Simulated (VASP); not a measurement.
A run of VASP 6.6.1 is set up as follows.

Contents of INCAR:

```
ALGO = Normal
EDIFF = 1E-6
ENCUT = 500
GGA = PS
GGA_COMPAT = F
ISIF = 2
ISMEAR = -1
LASPH = T
LCHARG = F
LREAL = F
LWAVE = F
NBANDS = 22
NELM = 120
PREC = Accurate
SIGMA = 0.1
```

File KPOINTS:

```
k-points
0
Gamma
  8 8 2
```

Contents of POSCAR:

```
Na
1.0
    3.7003830000      0.0000000000      0.0000000000
   -1.8501920000      3.2046260000      0.0000000000
    0.0000000000      0.0000000000     12.5373220000
Na
4
Direct
    0.0000000000      0.0000000000      0.0000000000
    0.3333333333      0.6666666667      0.2500000000
    0.0000000000      0.0000000000      0.5000000000
    0.6666666667      0.3333333333      0.7500000000
```

Potentials or basis: VASP PAW PBE potentials, release 64 (Na_pv).

Run with:

```sh
$ cat potpaw_PBE.64/Na_pv/POTCAR > POTCAR
$ mpirun -np 1 vasp_std > vasp.out
```

**Question.** What does it give for the band gap on the k mesh?

**Answer.** Zero (bands 14 and 15 overlap by 3.45 eV).

**Question.** Predict the pressure.

**Answer.** -0.2 GPa.

Stress tensor (GPa, compression positive):
```
 0.01  0.00  0.00
 0.00  0.01  0.00
 0.00  0.00 -0.50
```

Caveat: the PAW data sets were made with another functional, which shifts forces and pressure a little.

Timing: the PBEsol single point behind this (4 atoms in its input) took 33 s on one MPI rank of Intel Xeon 8481C. The host was shared with other jobs.
